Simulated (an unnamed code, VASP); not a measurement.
# AlN: VASP beside the unnamed code

```
Al N
1.0
     3.10669    0.00000    0.00000
    -1.55335    2.69048    0.00000
     0.00000    0.00000    5.07816
Al N
2 2
Cartesian
  0.0000 1.7937 -0.0083
  1.5533 0.8968 2.5308
  0.0000 1.7937 1.9126
  1.5533 0.8968 4.4517
```

Change from the starting cell: uniaxial_z strain +2.0%.

Alike in both runs: task single point; functional HSE06; k mesh 6 × 6 × 4; no spin polarisation.

|  | VASP | unnamed code |
| --- | --- | --- |
| version | VASP 6.6.1 | unnamed code |
| potentials or method | VASP PAW PBE potentials, release 64 (Al, N) | plane waves, PAW |
| plane-wave cutoff (eV) | 520 | 420 |
| occupations | gaussian, width 0.01 eV | fixed |
| valence electrons in the cell | 16 | 16 |

VASP gave:

```
gap on the k mesh at the Fermi level (eV)                     : 5.49
pressure (GPa)                                                : -4.6
traceless stress, the component that is largest in VASP (GPa) : -3.93
rms of the force components (eV/Å)                            : 0.006
```

Estimate the unnamed code's values.

gap on the k mesh at the Fermi level (eV): 5.50; pressure (GPa): -4.4; traceless stress, the component that is largest in VASP (GPa): -3.97; rms of the force components (eV/Å): 0.008.

Atom by atom the forces differ by 0.001 eV/Å (rms over components). The unnamed code's warnings: stress exchange threshold loose, stress scf threshold loose.

How long it took:

- unnamed code: 31 s of wall time on 1 NVIDIA H100 GPU, with 2 threads of an AMD EPYC 7R13 (Zen 3).

Each time is that of a single run on a shared host, so it is rough. A run may also have computed things that aren't shown. The unnamed code was a development build.
